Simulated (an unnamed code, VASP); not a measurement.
Two plane-wave programs on GePt

```
Ge Pt
1.0
     5.76568    0.00000    0.00000
     0.00000    3.69826    0.00000
     0.00000    0.00000    6.11113
Ge Pt
4 4
Direct
  0.18426 0.25000 0.58710
  0.31574 0.75000 0.08710
  0.68426 0.25000 0.91290
  0.81574 0.75000 0.41290
  0.00170 0.25000 0.19131
  0.49830 0.75000 0.69131
  0.50170 0.25000 0.30869
  0.99830 0.75000 0.80869
```

Alike in both runs: functional PBE; dispersion D3(BJ); k mesh 6 × 10 × 6; occupations gaussian, width 0.1 eV; no spin polarisation.

The unnamed code relaxed the structure, and its values are those at the end. VASP's run is a single point on that final structure, the one shown.

|  | VASP | unnamed code |
| --- | --- | --- |
| version | VASP 6.6.1 | unnamed code |
| potentials or method | VASP PAW PBE potentials, release 64 (Ge_d, Pt) | scalar-relativistic, plane waves, PAW |
| plane-wave cutoff (eV) | 520 | 420 |
| valence electrons in the cell | 96 | 128 |

```tsv
	VASP	unnamed code	unnamed code less VASP
gap on the k mesh at the Fermi level (eV)	none	none	-
pressure (GPa)	0.0	0.0	-0.01
```

A gap of «none» marks a metal or a gap that the smearing closes. VASP's potentials hold 96 valence electrons a cell and the unnamed code's 128, so a difference there can come from the potentials and not from the codes.

Spin-orbit coupling is off throughout.

Time and hardware:

- unnamed code: 236 s of wall time on 2 threads of an Arm Neoverse V2, started by `dft run input.yaml --threads 2 --pin off --max-ram 5120MiB --backend cpu --events-out ev --progress --plain --runs-dir out`.

Each time is that of a single run on a shared host, so it is rough. The unnamed code's time covers its whole relaxation, of 8 steps. The unnamed code was a development build. These times show the scale of the cost.
